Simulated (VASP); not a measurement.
# GaAs in VASP: a series of runs

GaAs is run at these levels: PBE; tasks: single point.

All numbers are computed with VASP 6.6.1; they aren't measurements. Logs are shortened: lines on timing, memory, paths and dates and some standing lists are left out, and cuts for length are marked.

## 1. The cell of the first run

The cell holds a slab with vacuum, 2 atoms: a = 3.857 Å, b = 3.857 Å, c = 28.000 Å, α = 90.00°, β = 90.00°, γ = 120.00°.

## 2. Single point, PBE

Input file INCAR:

```
SYSTEM = GaAs
ALGO = Normal
DIPOL = 0.5 0.5 0.500
EDIFF = 1E-6
ENCUT = 400
GGA = PE
GGA_COMPAT = .FALSE.
IDIPOL = 3
ISIF = 2
ISMEAR = 0
LASPH = .TRUE.
LCHARG = .FALSE.
LDIPOL = .TRUE.
LREAL = .FALSE.
LWAVE = .FALSE.
NBANDS = 16
NELM = 120
NELMDL = -8
PREC = Accurate
SIGMA = 0.02
```

Input file KPOINTS:

```
k-points
0
G
  9 9 1
  0 0 0
```

Input file POSCAR:

```
GaAs
1.0
    3.8570000000      0.0000000000      0.0000000000
   -1.9285000000      3.3402599824      0.0000000000
    0.0000000000      0.0000000000     28.0000000000
Ga As
1 1
Direct
    0.3333333333      0.6666666667      0.5025535714
    0.6666666667      0.3333333333      0.4974464286
```

Potentials or basis: VASP PAW PBE potentials, release 64 (Ga_d, As).

The run is started by

```sh
$ cat potpaw_PBE.64/Ga_d/POTCAR potpaw_PBE.64/As/POTCAR > POTCAR
$ mpirun -np 1 vasp_std > vasp.out
```

OUTCAR:

```text
SYSTEM = GaAs
   EDIFF = 1E-6
   ENCUT = 400
   GGA = PE
   ISIF = 2
   ISMEAR = 0
   LASPH = .TRUE.
   LREAL = .FALSE.
   NELM = 120
   NELMDL = -8
   PREC = Accurate

 ion  position               nearest neighbor table
   1  0.333  0.667  0.503-   2 2.23   2 2.23   2 2.23
   2  0.667  0.333  0.497-   1 2.23   1 2.23   1 2.23

  LATTYP: Found a hexagonal cell.
 ALAT       =     3.8570000000
 C/A-ratio  =     7.2595281307

  Lattice vectors:

 A1 = (   3.8570000000,   0.0000000000,   0.0000000000)
 A2 = (  -1.9285000000,   3.3402599824,   0.0000000000)
 A3 = (   0.0000000000,   0.0000000000,  28.0000000000)

Analysis of symmetry for initial positions (statically):
=====================================================================
 Subroutine PRICEL returns:
 Original cell was already a primitive cell.

 Routine SETGRP: Setting up the symmetry group for a
 hexagonal supercell.

 Subroutine GETGRP returns: Found  6 space group operations
 (whereof  6 operations were pure point group operations)
 out of a pool of 24 trial point group operations.

The static configuration has the point symmetry C_3v.

Analysis of symmetry for dynamics (positions and initial velocities):
=====================================================================
 Subroutine PRICEL returns:
 Original cell was already a primitive cell.

 Routine SETGRP: Setting up the symmetry group for a
 hexagonal supercell.

 Subroutine GETGRP returns: Found  6 space group operations
 (whereof  6 operations were pure point group operations)
 out of a pool of 24 trial point group operations.

The dynamic configuration has the point symmetry C_3v.

 Subroutine INISYM returns: Found  6 space group operations
 (whereof  6 operations are pure point group operations),
 and found     1 'primitive' translations

----------------------------------------------------------------------------------------

                                     Primitive cell

  volume of cell :     360.7347

  direct lattice vectors                    reciprocal lattice vectors
     3.857000000  0.000000000  0.000000000     0.259268862  0.149688947  0.000000000
    -1.928500000  3.340259982  0.000000000     0.000000000  0.299377894  0.000000000
     0.000000000  0.000000000 28.000000000     0.000000000  0.000000000  0.035714286

  length of vectors
     3.857000000  3.857000000 28.000000000     0.299377894  0.299377894  0.035714286

[... 72 lines left out ...]
   NFREE  =      0    steps in history (QN), initial steepest desc. (CG)
   ISIF   =      2    stress and relaxation
   ISYM   =      2    0-nonsym 1-usesym 2-fastsym
   POTIM  = 0.5000    time-step for ionic-motion
   TEBEG  =    0.0;   TEEND  =   0.0 temperature during run
   PSTRESS=    0.0 pullay stress
   NELECT =      18.0000    total number of electrons
   NUPDOWN=      -1.0000    fix difference up-down
   EMIN   =  10.00;   EMAX   =-10.00  energy-range for DOS
   EFERMI =   0.00;   METHOD = LEGACY
   ISMEAR =     0;   SIGMA  =   0.02  broadening in eV -4-tet -1-fermi 0-gaus
   EFERMI_NEDOS =   21; number of points for ismear=-14 and -15
   IALGO  =     38    algorithm
   IMIX   =      4    mixing-type and parameters
     AMIX     =   0.40;   BMIX     =  1.00
     AMIX_MAG =   1.60;   BMIX_MAG =  1.00
  volume/ion in A,a.u.               =     180.37      1217.18
  Fermi-wavevector in a.u.,A,eV,Ry     =   0.602703  1.138943  4.942321  0.363250
  Thomas-Fermi vector in A             =   1.655409
   LORBIT       =      0    0 simple, 1 ext, 2 COOP (PROOUT), +10 PAW based schemes
   GGA     = PE    functional components
   LHFCALC =     F    Hartree Fock is set to
   AEXX    =    0.0000 exact exchange contribution
   IVDW    =     0    specifies the selected vdW correction
   LEPSILON=     F    determine dielectric tensor
   LRPA    =     F    only Hartree local field effects (RPA)
 non-spin polarized calculation
 Gauss-broadening in eV      SIGMA  =   0.02
  energy-cutoff  :      400.00
  volume of cell :      360.73
 maximum number of plane-waves:      6581
 NGX is ok and might be reduce to    28
   NGX = 13   NGY = 13   NGZ = 91

 dipolmoment           0.000000      0.000000      0.000001 electrons x Angstroem

 number of electron      18.0000002 magnetization

 dipolmoment           0.000000      0.000000     -0.015867 electrons x Angstroem

 Free energy of the ion-electron system (eV)
  ---------------------------------------------------
  ext. energy  EPLUGINS =         0.00000000
  ---------------------------------------------------
  free energy    TOTEN  =        -7.05680508 eV

  energy without entropy =       -7.05680508  energy(sigma->0) =       -7.05680508

 E-fermi :  -3.9583     XC(G=0):  -1.6094

 val. band max:       -4.0433837659   @ k =   0.3333   0.3333   0.0000
 cond. band min:      -2.5605772010   @ k =   0.0000   0.0000   0.0000
 fundamental gap:      1.4828065648
 Fermi energy:        -3.9582627528

 k-point     1 :       0.0000    0.0000    0.0000
  band No.  band energies     occupation
      1     -19.1264      2.00000
      2     -18.9826      2.00000
      3     -18.9825      2.00000
      4     -18.8490      2.00000
      5     -18.8490      2.00000
      6     -16.1280      2.00000
[... 205 lines left out ...]
      3     -18.9031      2.00000
      4     -18.8710      2.00000
      5     -18.8584      2.00000
      6     -14.0521      2.00000
[... 8 lines left out ...]
     15       4.2387      0.00000
     16       4.5646      0.00000

------------------------ aborting loop because EDIFF is reached ----------------------------------------

 vacuum level on the upper side and lower side of the slab       (xc-potential included)        -0.116         0.103

  FORCE on cell =-STRESS in cart. coord.  units (eV):
  Direction    XX          YY          ZZ          XY          YZ          ZX
  --------------------------------------------------------------------------------------
  -------------------------------------------------------------------------------------
  Total        5.4590261      5.4590261     -0.0078864     -0.0000000      0.0000000      0.0000000
  in kB       24.2458724     24.2458724     -0.0350269     -0.0000000      0.0000000      0.0000000
  external PRESSURE =      16.1522393 kB  Pullay stress =       0.0000000 kB

 VOLUME and BASIS-vectors are now :
 -----------------------------------------------------------------------------
  energy-cutoff  :      400.00
  volume of cell :      360.73
      direct lattice vectors                 reciprocal lattice vectors
     3.857000000  0.000000000  0.000000000     0.259268862  0.149688947  0.000000000
    -1.928500000  3.340259982  0.000000000     0.000000000  0.299377894  0.000000000
     0.000000000  0.000000000 28.000000000     0.000000000  0.000000000  0.035714286

 POSITION                                       TOTAL-FORCE (eV/Angst)
 -----------------------------------------------------------------------------------
     -0.00000      2.22684     14.07150         0.000000      0.000000      0.352048
      1.92850      1.11342     13.92850        -0.000000      0.000000     -0.352048
 -----------------------------------------------------------------------------------
    total drift:                               -0.000001     -0.000000      0.000086

  FREE ENERGIE OF THE ION-ELECTRON SYSTEM (eV)
  ---------------------------------------------------
  free  energy   TOTEN  =        -7.0568050781 eV

  energy  without entropy=       -7.0568050781  energy(sigma->0) =       -7.05680508

 vacuum level on the upper side and lower side of the slab         0.960         1.183
```

OSZICAR:

```text
N       E                     dE             d eps       ncg     rms          rms(c)
DAV:   1     0.739748099782E+02    0.73975E+02   -0.64212E+03   480   0.660E+02
DAV:   2    -0.669687989452E+00   -0.74644E+02   -0.71308E+02   464   0.155E+02
DAV:   3    -0.716606645447E+01   -0.64964E+01   -0.64684E+01   496   0.499E+01
[... 17 lines left out ...]
DAV:  21    -0.705678854394E+01   -0.30088E-04   -0.19684E-06   400   0.697E-03    0.757E-04
DAV:  22    -0.705679588376E+01   -0.73398E-05   -0.28185E-07   360   0.527E-03    0.109E-03
DAV:  23    -0.705680324693E+01   -0.73632E-05   -0.26418E-07   328   0.279E-03    0.286E-04
DAV:  24    -0.705680428009E+01   -0.10332E-05   -0.17881E-08   392   0.122E-03    0.194E-04
DAV:  25    -0.705680507809E+01   -0.79800E-06   -0.63952E-09   376   0.752E-04
   1 F= -.70568051E+01 E0= -.70568051E+01  d E =-.378620E-11
```

Wall time 1.7 min (1 thread of Intel Xeon 8481C, shared host); peak memory 0.38 GiB.

Results:

| Property | Result |
| --- | --- |
| Free energy | -7.0568 eV |
| Largest force | 0.352 eV/Å |
| Band gap on the k mesh | 1.48 eV (least direct gap 2.06 eV) |

Forces on the atoms (eV/Å):
```
Ga   0.000  0.000  0.352
As   0.000  0.000 -0.352
```

## 3. Single point, PBE

This run uses another cell than the first one.

Input file INCAR:

```
PREC = Accurate
ENCUT = 400
EDIFF = 1E-6
ISMEAR = 0
SIGMA = 0.02
LREAL = False
LASPH = True
NELM = 120
ALGO = Normal
ISIF = 2
LWAVE = False
LCHARG = False
LDIPOL = True
IDIPOL = 3
DIPOL = 0.5 0.5 0.500
GGA = PE
NBANDS = 16
GGA_COMPAT = False
NELMDL = -8
```

Input file KPOINTS:

```
regular mesh
0
Gamma
  9 9 1
```

Input file POSCAR:

```
GaAs
1.0
    4.1180000000      0.0000000000      0.0000000000
   -2.0590000000      3.5662926128      0.0000000000
    0.0000000000      0.0000000000     28.0000000000
Ga As
1 1
Direct
    0.3333333333      0.6666666667      0.5153035714
    0.6666666667      0.3333333333      0.4846964286
```

Potentials or basis: VASP PAW PBE potentials, release 64 (Ga_d, As).

The run is started by

```sh
$ cat potpaw_PBE.64/Ga_d/POTCAR potpaw_PBE.64/As/POTCAR > POTCAR
$ mpirun -np 1 vasp_std > vasp.out
```

Run time: 1.9 min. Hardware: 1 thread of Intel Xeon 8481C, shared host; peak memory 0.4 GiB.

The run converged. Its results:

| Item | Value |
| --- | --- |
| Free energy | -7.2978 eV |
| Largest force | 1.073 eV/Å |
| Band gap on the k mesh | 1.06 eV (least direct gap 1.08 eV) |

Forces in eV/Å, atoms in the order of the input:
```
Ga   0.000  0.000 -1.073
As   0.000  0.000  1.073
```

Levels at points of the mesh, in eV from the valence-band top:
| k point | band 7 | band 8 | band 9 | band 10 | band 11 | band 12 |
| --- | --- | --- | --- | --- | --- | --- |
| (0.00, 0.00, 0.00) | -3.20 | 0.00 | 0.00 | 1.08 | 2.53 | 4.28 |

## 4. Single point, PBE

This run uses another cell than the first one.

Input file INCAR:

```
PREC     = Accurate       # precision mode
ENCUT    = 400            # plane-wave cutoff, eV
EDIFF    = 1E-6           # SCF threshold, eV
ISMEAR   = 0              # smearing method
SIGMA    = 0.02           # smearing width, eV
LREAL    = F              # projectors in reciprocal space
LASPH    = T              # aspherical terms in the spheres
NELM     = 120            # most SCF steps
ALGO     = Normal         # electronic algorithm
ISIF     = 2              # what is computed and relaxed
LWAVE    = F              # write WAVECAR
LCHARG   = F              # write CHGCAR
LDIPOL   = T            
IDIPOL   = 3            
DIPOL    = 0.5 0.5 0.500
GGA      = PE             # functional
NBANDS   = 16             # bands
GGA_COMPAT= F            
NELMDL   = -8
```

KPOINTS is that of step 3.

Input file POSCAR:

```
GaAs
1.0
    4.2480000000      0.0000000000      0.0000000000
   -2.1240000000      3.6788759153      0.0000000000
    0.0000000000      0.0000000000     28.0000000000
Ga As
1 1
Direct
    0.3333333333      0.6666666667      0.5051071429
    0.6666666667      0.3333333333      0.4948928571
```

The run is started by

```sh
$ cat potpaw_PBE.64/Ga_d/POTCAR potpaw_PBE.64/As/POTCAR > POTCAR
$ mpirun -np 1 vasp_std > vasp.out
```

It took 1.7 min on 1 thread of Intel Xeon 8481C, shared host; peak memory 0.4 GiB.

Results (log left out):

```yaml
Free_energy: -7.3100 eV
Largest_force: 0.219 eV/Å
Band_gap_on_the_k_mesh: zero (bands 9 and 10 overlap by 0.53 eV)
```

Forces on the atoms (eV/Å):
```
Ga   0.000  0.000  0.219
As   0.000  0.000 -0.219
```

Levels at points of the mesh, in eV from the Fermi level:
```csv
k point,band 6,band 7,band 8,band 9,band 10,band 11,band 12,band 13
"(0.00, 0.00, 0.00)",-11.04,-2.04,-0.82,-0.82,-0.53,3.88,4.29,4.29
```

## 5. Single point, PBE

This run uses another cell than the first one.

Input file INCAR:

```
SYSTEM = GaAs
PREC = Accurate
ENCUT = 400
EDIFF = 1E-6
ISMEAR = 0
SIGMA = 0.02
LREAL = .FALSE.
LASPH = .TRUE.
NELM = 120
ALGO = Normal
ISIF = 2
LWAVE = .FALSE.
LCHARG = .FALSE.
LDIPOL = .TRUE.
IDIPOL = 3
DIPOL = 0.5 0.5 0.500
GGA = PE
NBANDS = 16
GGA_COMPAT = .FALSE.
NELMDL = -8
```

Input file KPOINTS:

```
Automatic mesh
0
G
  9 9 1
  0 0 0
```

Input file POSCAR:

```
GaAs
1.0
    3.7920000000      0.0000000000      0.0000000000
   -1.8960000000      3.2839683312      0.0000000000
    0.0000000000      0.0000000000     28.0000000000
Ga As
1 1
Direct
    0.3333333333      0.6666666667      0.5076607143
    0.6666666667      0.3333333333      0.4923392857
```

The run is started by

```sh
$ cat potpaw_PBE.64/Ga_d/POTCAR potpaw_PBE.64/As/POTCAR > POTCAR
$ mpirun -np 1 vasp_std > vasp.out
```

Wall time 59 s (1 thread of Intel Xeon 8481C, shared host); peak memory 0.37 GiB.

Results (log left out):

```yaml
Free_energy: -7.0326 eV
Largest_force: 0.815 eV/Å
Band_gap_on_the_k_mesh: 2.04 eV
```

Forces on the atoms (eV/Å):
```
Ga   0.000  0.000  0.815
As   0.000  0.000 -0.815
```

Levels at points of the mesh, in eV from the valence-band top:
```tsv
k point	band 7	band 8	band 9	band 10	band 11	band 12
(0.00, 0.00, 0.00)	-2.73	-0.08	-0.08	2.23	3.65	4.85
```

## 6. The runs side by side

| cell | gap on the mesh (eV) | largest force (eV/Å) |
| --- | --- | --- |
| a = 3.857, b = 3.857, c = 28.000 Å, angles 90.0, 90.0, 120.0°, 2 atoms, atomic positions A | 1.48 | 0.35 |
| a = 4.118, b = 4.118, c = 28.000 Å, angles 90.0, 90.0, 120.0°, 2 atoms, atomic positions B | 1.06 | 1.07 |
| a = 4.248, b = 4.248, c = 28.000 Å, angles 90.0, 90.0, 120.0°, 2 atoms, atomic positions C | none | 0.22 |
| a = 3.792, b = 3.792, c = 28.000 Å, angles 90.0, 90.0, 120.0°, 2 atoms, atomic positions D | 2.04 | 0.82 |

Alike in all rows: task single point; level PBE; potentials or basis VASP PAW PBE potentials, release 64 (Ga_d, As); no spin polarisation; k mesh 9 × 9 × 1; cutoff (eV) 400; smearing gaussian 0.02 eV.

Absolute energies hang on the potentials; compare differences alone.

The gap in the log of VASP goes by the Fermi energy; the results here count the filled bands.